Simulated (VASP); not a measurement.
Wanted: the native input for a VASP 6.6.1 run.

```
Task                   : single point
Functional             : LDA
Potentials or basis    : VASP PAW LDA potentials, release 64 (W_sv)
Cutoff                 : 520 eV
k mesh                 : 22 × 22 × 22
Occupations            : gaussian, width 0.15 eV
Spin                   : no spin polarisation
Dipole correction      : no
Further INCAR settings : ALGO = Fast; EDIFF = 1e-06; NBANDS = 13
```

The structure of W lies in POSCAR:

```
W
1.0
    0.0000000000      2.2590971723      1.6588550537
    2.2590971723      0.0000000000      1.6588550537
    2.2590971723      2.2590971723      0.0000000000
W
1
Direct
    0.0000000000      0.0000000000      0.0000000000
```

These files were run (other wordings do the same):

INCAR

```
PREC = Accurate ; ENCUT = 520
EDIFF = 1E-6 ; ISMEAR = 0
SIGMA = 0.15 ; LREAL = False
LASPH = True ; NELM = 100
ALGO = Fast ; ISIF = 2
LWAVE = False ; LCHARG = True
LELF = True ; LVHAR = True
NBANDS = 13
```

KPOINTS

```
regular mesh
0
Gamma
  22 22 22
```

Potentials or basis: VASP PAW LDA potentials, release 64 (W_sv).

Launch:

```bash
$ cat potpaw_LDA.64/W_sv/POTCAR > POTCAR
$ mpirun -np 1 vasp_std > vasp.out
```

It gave:

```yaml
Pressure: -24.4 GPa
Band_gap_on_the_k_mesh: zero (bands 7 and 8 overlap by 5.53 eV)
```

Caveat: the stress differs along the axes, from -31 to -21 GPa; spin-orbit coupling is left out, which moves the levels of the heavy elements.

It took 110 s on 1 thread of Intel(R) Xeon(R) Platinum 8488C (Sapphire Rapids), with other jobs on the host, peak memory 0.27 GiB.
